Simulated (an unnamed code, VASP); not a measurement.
# K2ICl: VASP beside the unnamed code

POSCAR

```
K2ICl
1.0
    2.4505391433      1.4148194341      7.7636043720
   -2.4505391433      1.4148194341      7.7636043720
    0.0000000000     -2.8296388681      7.7636043720
Cl I K
1 1 2
Direct
    1.0000000000      0.0000000000      0.0000000000
    0.5000000000      0.5000000000      0.5000000000
    0.2595066159      0.2595066159      0.2595066159
    0.7404933841      0.7404933841      0.7404933841
```

INCAR.step1

```
SYSTEM = K2ICl
PREC     = Accurate       ! precision mode
ENCUT    = 400            ! plane-wave cutoff, eV
EDIFF    = 1E-5           ! SCF threshold, eV
ISMEAR   = 0              ! smearing method
SIGMA    = 0.01           ! smearing width, eV
LREAL    = .False.        ! projectors in reciprocal space
LASPH    = .True.         ! aspherical terms in the spheres
NELM     = 120            ! most SCF steps
ALGO     = Normal         ! electronic algorithm
ISIF     = 2              ! what is computed and relaxed
LWAVE    = .True.         ! write WAVECAR
NBANDS   = 24             ! bands
GGA      = PE             ! functional
GGA_COMPAT= .False.
```

Contents of INCAR.step2:

```
SYSTEM = K2ICl
PREC     = Accurate       ! precision mode
ENCUT    = 400            ! plane-wave cutoff, eV
EDIFF    = 1E-6           ! SCF threshold, eV
ISMEAR   = 0              ! smearing method
SIGMA    = 0.01           ! smearing width, eV
LREAL    = .False.        ! projectors in reciprocal space
LASPH    = .True.         ! aspherical terms in the spheres
NELM     = 120            ! most SCF steps
ALGO     = Normal         ! electronic algorithm
ISIF     = 2              ! what is computed and relaxed
LWAVE    = .False.        ! write WAVECAR
LCHARG   = .True.         ! write CHGCAR
GGA      = PE             ! functional
LHFCALC  = .True.         ! exact exchange
HFSCREEN = 0.2079         ! screening, 1/A
PRECFOCK = Normal       
LELF     = .True.         ! ELF
LVHAR    = .True.       
NBANDS   = 24             ! bands
ISTART   = 1            
GGA_COMPAT= .False.
```

The input KPOINTS:

```
regular mesh
0
Gamma
  4 4 4
  0 0 0
```

Input for the unnamed code:

```yaml
crystal:
  lattice:
    - [2.4505391433, 1.4148194341, 7.763604372]
    - [-2.4505391433, 1.4148194341, 7.763604372]
    - [0.0, -2.8296388681, 7.763604372]
  atoms:
    - { symbol: Cl, position: [1.0, 0.0, 0.0] }
    - { symbol: I, position: [0.5, 0.5, 0.5] }
    - { symbol: K, position: [0.2595066159, 0.2595066159, 0.2595066159] }
    - { symbol: K, position: [0.7404933841, 0.7404933841, 0.7404933841] }
kpoints:
  mp_grid: { grid: [4, 4, 4] }
  band_path:
    path:
      - [0.0, 0.0, 0.0]
      - [0.5, 0.5, 0.5]
      - [0.8128436619, 0.1871563381, 0.5]
      - [0.5, -0.1871563381, 0.1871563381]
      - [0.5, 0.0, 0.0]
      - [0.3435781691, -0.3435781691, 0.0]
      - [0.6564218309, 0.0, 0.3435781691]
      - [0.5, 0.0, 0.5]
    npoints: 1
hamiltonian:
  xc: hse06
scf:
  occupations: { method: fixed }
  n_extra_bands: 5
output:
  forces: true
  stress: true
  eigenvalues: true
```

Change from the starting cell: biaxial xy strain +4.0%.

Alike in both runs: task single point; functional HSE06; k mesh 4 × 4 × 4; no spin polarisation.

```csv
,VASP,unnamed code
version,VASP 6.6.1,unnamed code
potentials or method,"VASP PAW PBE potentials, release 64 (Cl, I, K_sv)","plane waves, PAW"
plane-wave cutoff (eV),400,420
occupations,"gaussian, width 0.01 eV",fixed
valence electrons in the cell,32,42
```

|  | VASP | unnamed code | unnamed code less VASP |
| --- | --- | --- | --- |
| gap on the k mesh at the Fermi level (eV) | 4.75 | 4.75 | +0.001 |
| pressure (GPa) | -0.6 | -0.6 | -0.02 |
| traceless stress, the component that is largest in VASP (GPa) | 0.28 | 0.28 | +0.001 |
| rms of the force components (eV/Å) | 0.007 | 0.007 | -0.0009 |

Atom by atom the forces differ by 0.001 eV/Å (rms over components). VASP's potentials hold 32 valence electrons a cell and the unnamed code's 42, so a difference there can come from the potentials and not from the codes. The unnamed code's warnings: stress exchange threshold loose, stress scf threshold loose.

Spin-orbit coupling is off throughout.

How long it took:

|  | VASP | unnamed code |
| --- | --- | --- |
| wall time | not given | 161 s |
| run on | 1 core | 4 threads |
| processor | AMD EPYC 9R45 (Zen 5) | Arm Neoverse N1 |
| launch command | `mpirun -np 1 vasp_std > vasp.out` | `dft run input.yaml --threads 4 --pin off --max-ram 3686MiB --backend cpu --events-out ev --progress --plain --runs-dir out` |

Each time is that of a single run on a host shared with other jobs, which can slow it. A time includes anything else that the run computed. The unnamed code was a development build.
